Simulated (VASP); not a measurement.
# Tb4WO in VASP: notebook

Runs on Tb4WO. Level: PBE. Tasks: single point.

Program: VASP 6.6.1. These are calculated values, not measurements. Logs are shortened: lines on timing, memory, paths and dates and some standing lists are left out, and cuts for length are marked.

## (1) The cell of the first run

It takes space group P-4m2 (No. 115, tetragonal). The conventional cell has a = 5.193 Å, b = 5.193 Å, c = 5.094 Å, α = 90.00°, β = 90.00°, γ = 90.00°. Tb (site symmetry -4m2) has 2 Tb at 2.55 Å within 3.4 Å. Within 3.4 Å of Tb (site symmetry 2mm) lie 2 Tb at 2.60 Å and 2 O at 2.60 Å. Within 3.4 Å of Tb (site symmetry -4m2) lie 6 Tb at 2.55 to 2.60 Å. W (site symmetry -4m2) has 2 O at 2.55 Å within 3.4 Å. O (site symmetry -4m2) has 2 W at 2.55 Å and 4 Tb at 2.60 Å within 3.4 Å.

The cell was built from a structure type or drawn by symmetry, and may not be a known phase.

## (2) Single point, PBE

Input file INCAR:

```
PREC = Accurate
ENCUT = 600
EDIFF = 1E-6
ISMEAR = 0
SIGMA = 0.2
LREAL = F
LASPH = T
NELM = 200
ALGO = Normal
ISIF = 2
LWAVE = F
LCHARG = F
GGA = PE
NBANDS = 37
GGA_COMPAT = F
LMAXMIX = 6
```

Input file KPOINTS:

```
Automatic mesh
0
Gamma
  3 3 3
```

Input file POSCAR:

```
Tb4WO
1.0
    5.1930657306      0.0000000000      0.0000000000
    0.0000000000      5.1930657306      0.0000000000
    0.0000000000      0.0000000000      5.0942010292
Tb W O
4 1 1
Direct
    0.0000000000      0.0000000000      0.0000000000
    0.0000000000      0.5000000000      0.5053321893
    0.5000000000      0.0000000000      0.4946678107
    0.0000000000      0.0000000000      0.5000000000
    0.5000000000      0.5000000000      0.0000000000
    0.5000000000      0.5000000000      0.5000000000
```

Potentials or basis: VASP PAW PBE potentials, release 64 (Tb_3, W_sv, O), 4f in core.

The run is started by

```
> cat potpaw_PBE.64/Tb_3/POTCAR potpaw_PBE.64/W_sv/POTCAR potpaw_PBE.64/O/POTCAR > POTCAR
> mpirun -np 1 vasp_std > vasp.out
```

OUTCAR:

```text
PREC = Accurate
   ENCUT = 600
   EDIFF = 1E-6
   ISMEAR = 0
   LREAL = F
   LASPH = T
   NELM = 200
   ISIF = 2
   GGA = PE

 ion  position               nearest neighbor table
   1  0.000  0.000  0.000-   4 2.55   4 2.55   2 3.62   3 3.62   2 3.62   3 3.62   2 3.66   3 3.66
                             2 3.66   3 3.66
   2  0.000  0.500  0.505-   4 2.60   6 2.60   4 2.60   6 2.60   1 3.62   5 3.62   5 3.62   1 3.62
                             1 3.66   1 3.66   3 3.67   3 3.67   3 3.67   3 3.67
   3  0.500  0.000  0.495-   4 2.60   6 2.60   6 2.60   4 2.60   5 3.62   5 3.62   1 3.62   1 3.62
                             1 3.66   1 3.66   2 3.67   2 3.67   2 3.67   2 3.67
   4  0.000  0.000  0.500-   1 2.55   1 2.55   3 2.60   2 2.60   2 2.60   3 2.60
   5  0.500  0.500  0.000-   6 2.55   6 2.55   2 3.62   3 3.62   3 3.62   2 3.62
   6  0.500  0.500  0.500-   5 2.55   5 2.55   2 2.60   3 2.60   3 2.60   2 2.60

  LATTYP: Found a simple tetragonal cell.
 ALAT       =     5.1930657306
 C/A-ratio  =     0.9809621702

  Lattice vectors:

 A1 = (   5.1930657306,   0.0000000000,   0.0000000000)
 A2 = (   0.0000000000,   5.1930657306,   0.0000000000)
 A3 = (   0.0000000000,   0.0000000000,   5.0942010292)

Analysis of symmetry for initial positions (statically):
=====================================================================
 Subroutine PRICEL returns:
 Original cell was already a primitive cell.

 Routine SETGRP: Setting up the symmetry group for a
 simple tetragonal supercell.

 Subroutine GETGRP returns: Found  8 space group operations
 (whereof  8 operations were pure point group operations)
 out of a pool of 16 trial point group operations.

The static configuration has the point symmetry D_2d.

Analysis of symmetry for dynamics (positions and initial velocities):
=====================================================================
 Subroutine PRICEL returns:
 Original cell was already a primitive cell.

 Routine SETGRP: Setting up the symmetry group for a
 simple tetragonal supercell.

 Subroutine GETGRP returns: Found  8 space group operations
 (whereof  8 operations were pure point group operations)
 out of a pool of 16 trial point group operations.

The dynamic configuration has the point symmetry D_2d.

 Subroutine INISYM returns: Found  8 space group operations
 (whereof  8 operations are pure point group operations),
 and found     1 'primitive' translations

[... 84 lines left out ...]
   LREAL  =      F    real-space projection
   EDIFFG = 0.1E-04   stopping-criterion for IOM
   NSW    =      0    number of steps for IOM
   IBRION =     -1    ionic relax: 0-MD 1-quasi-New 2-CG
   NFREE  =      0    steps in history (QN), initial steepest desc. (CG)
   ISIF   =      2    stress and relaxation
   ISYM   =      2    0-nonsym 1-usesym 2-fastsym
   POTIM  = 0.5000    time-step for ionic-motion
   TEBEG  =    0.0;   TEEND  =   0.0 temperature during run
   PSTRESS=    0.0 pullay stress
   NELECT =      56.0000    total number of electrons
   NUPDOWN=      -1.0000    fix difference up-down
   EMIN   =  10.00;   EMAX   =-10.00  energy-range for DOS
   EFERMI =   0.00;   METHOD = LEGACY
   ISMEAR =     0;   SIGMA  =   0.20  broadening in eV -4-tet -1-fermi 0-gaus
   EFERMI_NEDOS =   21; number of points for ismear=-14 and -15
   IALGO  =     38    algorithm
   IMIX   =      4    mixing-type and parameters
     AMIX     =   0.40;   BMIX     =  1.00
     AMIX_MAG =   1.60;   BMIX_MAG =  1.00
  volume/ion in A,a.u.               =      22.90       154.51
  Fermi-wavevector in a.u.,A,eV,Ry     =   1.213844  2.293833 20.047064  1.473418
  Thomas-Fermi vector in A             =   2.349283
   LORBIT       =      0    0 simple, 1 ext, 2 COOP (PROOUT), +10 PAW based schemes
   GGA     = PE    functional components
   LHFCALC =     F    Hartree Fock is set to
   AEXX    =    0.0000 exact exchange contribution
   IVDW    =     0    specifies the selected vdW correction
   LEPSILON=     F    determine dielectric tensor
   LRPA    =     F    only Hartree local field effects (RPA)
 non-spin polarized calculation
 Gauss-broadening in eV      SIGMA  =   0.20
  energy-cutoff  :      600.00
  volume of cell :      137.38
 maximum number of plane-waves:      4608
 NGX is ok and might be reduce to    42
   NGX = 21   NGY = 21   NGZ = 21

 number of electron      56.0000001 magnetization

 Free energy of the ion-electron system (eV)
  ---------------------------------------------------
  ext. energy  EPLUGINS =         0.00000000
  ---------------------------------------------------
  free energy    TOTEN  =       -30.84325084 eV

  energy without entropy =      -30.67321632  energy(sigma->0) =      -30.75823358

 E-fermi :   4.2880     XC(G=0): -10.6936

 val. band max:        4.2765199227   @ k =   0.3333   0.0000   0.0000
 cond. band min:       4.3090537370   @ k =   0.3333   0.3333   0.0000
 fundamental gap:      0.0325338143
 Fermi energy:         4.2879557767

 k-point     1 :       0.0000    0.0000    0.0000
  band No.  band energies     occupation
      1     -70.2872      2.00000
      2     -34.5875      2.00000
      3     -34.2636      2.00000
      4     -34.2636      2.00000
      5     -20.5021      2.00000
      6     -20.4003      2.00000
[... 229 lines left out ...]
     36       6.6282      0.00000
     37       7.4909      0.00000

------------------------ aborting loop because EDIFF is reached ----------------------------------------

  FORCE on cell =-STRESS in cart. coord.  units (eV):
  Direction    XX          YY          ZZ          XY          YZ          ZX
  --------------------------------------------------------------------------------------
  -------------------------------------------------------------------------------------
  Total        0.6511470      0.6511470      0.8558821      0.0000000      0.0000000      0.0000000
  in kB        7.5939183      7.5939183      9.9816143      0.0000000      0.0000000      0.0000000
  external PRESSURE =       8.3898169 kB  Pullay stress =       0.0000000 kB

 VOLUME and BASIS-vectors are now :
 -----------------------------------------------------------------------------
  energy-cutoff  :      600.00
  volume of cell :      137.38
      direct lattice vectors                 reciprocal lattice vectors
     5.193065731  0.000000000  0.000000000     0.192564480  0.000000000  0.000000000
     0.000000000  5.193065731  0.000000000     0.000000000  0.192564480  0.000000000
     0.000000000  0.000000000  5.094201029     0.000000000  0.000000000  0.196301637

 POSITION                                       TOTAL-FORCE (eV/Angst)
 -----------------------------------------------------------------------------------
      0.00000      0.00000      0.00000         0.000000     -0.000000      0.000000
      0.00000      2.59653      2.57426         0.000000     -0.000000     -0.038425
      2.59653      0.00000      2.51994         0.000000     -0.000000      0.038425
      0.00000      0.00000      2.54710         0.000000     -0.000000      0.000000
      2.59653      2.59653      0.00000         0.000000      0.000000      0.000000
      2.59653      2.59653      2.54710         0.000000      0.000000      0.000000
 -----------------------------------------------------------------------------------
    total drift:                                0.000000     -0.000000     -0.000000

  FREE ENERGIE OF THE ION-ELECTRON SYSTEM (eV)
  ---------------------------------------------------
  free  energy   TOTEN  =       -30.8432508390 eV

  energy  without entropy=      -30.6732163220  energy(sigma->0) =      -30.75823358
```

OSZICAR:

```text
N       E                     dE             d eps       ncg     rms          rms(c)
DAV:   1     0.437204629141E+03    0.43720E+03   -0.29946E+04   468   0.161E+03
DAV:   2     0.286813165899E+01   -0.43434E+03   -0.42296E+03   449   0.471E+02
DAV:   3    -0.413608661579E+02   -0.44229E+02   -0.42800E+02   608   0.104E+02
DAV:   4    -0.433401297374E+02   -0.19793E+01   -0.19473E+01   568   0.183E+01
DAV:   5    -0.433920383778E+02   -0.51909E-01   -0.51786E-01   584   0.307E+00    0.644E+01
DAV:   6    -0.542281727635E+02   -0.10836E+02   -0.31007E+02   605   0.425E+01    0.263E+01
DAV:   7    -0.327270184470E+02    0.21501E+02   -0.12847E+02   582   0.367E+01    0.215E+01
DAV:   8    -0.309124435727E+02    0.18146E+01   -0.13445E+01   555   0.121E+01    0.118E+01
DAV:   9    -0.308989342795E+02    0.13509E-01   -0.19780E+00   558   0.582E+00    0.433E+00
DAV:  10    -0.308470552018E+02    0.51879E-01   -0.43212E-01   555   0.263E+00    0.139E+00
DAV:  11    -0.308429965778E+02    0.40586E-02   -0.55834E-02   508   0.112E+00    0.602E-01
DAV:  12    -0.308434715660E+02   -0.47499E-03   -0.78399E-03   552   0.392E-01    0.230E-01
DAV:  13    -0.308433656802E+02    0.10589E-03   -0.30732E-03   558   0.229E-01    0.171E-01
DAV:  14    -0.308432859646E+02    0.79716E-04   -0.14608E-03   539   0.116E-01    0.552E-02
DAV:  15    -0.308432512971E+02    0.34667E-04   -0.20251E-04   539   0.412E-02    0.133E-02
DAV:  16    -0.308432508390E+02    0.45811E-06   -0.68850E-06   472   0.134E-02
   1 F= -.30843251E+02 E0= -.30758234E+02  d E =-.170035E+00
```

It took 45 s on 1 thread of Intel Xeon Platinum 8488C (Sapphire Rapids), shared host; peak memory 0.27 GiB.

What came out:

```yaml
Free_energy: -30.8433 eV
Pressure: 0.8 GPa
Largest_force: 0.038 eV/Å
Band_gap_on_the_k_mesh: zero (bands 28 and 29 overlap by 0.52 eV)
```

Forces on the atoms (eV/Å):
```
Tb   0.000  0.000  0.000
Tb   0.000  0.000 -0.038
Tb   0.000  0.000  0.038
Tb   0.000  0.000  0.000
W    0.000  0.000  0.000
O    0.000  0.000  0.000
```

Stress tensor (GPa, compression positive):
```
0.76 0.00 0.00
0.00 0.76 0.00
0.00 0.00 1.00
```

Caveat: the k points lie up to 0.41 Å⁻¹ apart, too coarse for converged energies and pressures of a metal; spin-orbit coupling is left out, which moves the levels of the heavy elements; the 4f electrons are frozen in the core, so they carry no moment and show no levels; the run has no spin polarisation.

## (3) Single point, PBE

This run uses another cell than the first one, of 30.06 Å³/atom.

Input file INCAR:

```
SYSTEM = Tb4WO
ALGO = Normal
EDIFF = 1E-6
ENCUT = 600
GGA = PE
GGA_COMPAT = .FALSE.
ISIF = 2
ISMEAR = 0
LASPH = .TRUE.
LCHARG = .FALSE.
LMAXMIX = 6
LREAL = .FALSE.
LWAVE = .FALSE.
NBANDS = 37
NELM = 200
PREC = Accurate
SIGMA = 0.2
```

Input file KPOINTS:

```
k-points
0
G
  3 3 3
  0 0 0
```

Input file POSCAR:

```
Tb4WO
1.0
    7.0060175095      0.0000000000      0.0000000000
    0.0000000000      7.0060175095      0.0000000000
    0.0000000000      0.0000000000      3.6746553900
Tb W O
4 1 1
Direct
    0.7012658700      0.0000000000      0.0000000000
    0.2987341300      0.0000000000      0.0000000000
    0.0000000000      0.7012658700      0.0000000000
    0.0000000000      0.2987341300      0.0000000000
    0.5000000000      0.5000000000      0.0000000000
    0.5000000000      0.5000000000      0.5000000000
```

Potentials or basis: VASP PAW PBE potentials, release 64 (Tb_3, W_sv, O), 4f in core.

The run is started by

```
> cat potpaw_PBE.64/Tb_3/POTCAR potpaw_PBE.64/W_sv/POTCAR potpaw_PBE.64/O/POTCAR > POTCAR
> mpirun -np 1 vasp_std > vasp.out
```

Run time: 73 s. Hardware: 1 thread of Intel Xeon Platinum 8488C (Sapphire Rapids), shared host; peak memory 0.3 GiB.

Results (log left out):

```
Free energy            : -31.0984 eV
Pressure               : 0.4 GPa
Largest force          : 0.024 eV/Å
Band gap on the k mesh : zero (bands 28 and 29 overlap by 0.07 eV)
```

Forces on the atoms (eV/Å):
```
Tb  -0.024  0.000  0.000
Tb   0.024  0.000  0.000
Tb   0.000 -0.024  0.000
Tb   0.000  0.024  0.000
W    0.000  0.000  0.000
O    0.000  0.000  0.000
```

Stress tensor (GPa, compression positive):
```
0.56 0.00 0.00
0.00 0.56 0.00
0.00 0.00 0.20
```

Levels at points of the mesh, in eV from the Fermi level:
```csv
k point,band 25,band 26,band 27,band 28,band 29,band 30
"(0.00, 0.00, 0.00)",-0.56,-0.56,-0.39,0.03,0.03,0.10
```

Caveat: the k points lie up to 0.57 Å⁻¹ apart; spin-orbit coupling is left out, which moves the levels of the heavy elements; the 4f electrons are frozen in the core, so they carry no moment and show no levels; the run has no spin polarisation. With open d or f shells a metallic result of PBE can be an artefact of self-interaction; +U or a hybrid may open a gap.

[end of part 1 of 2]
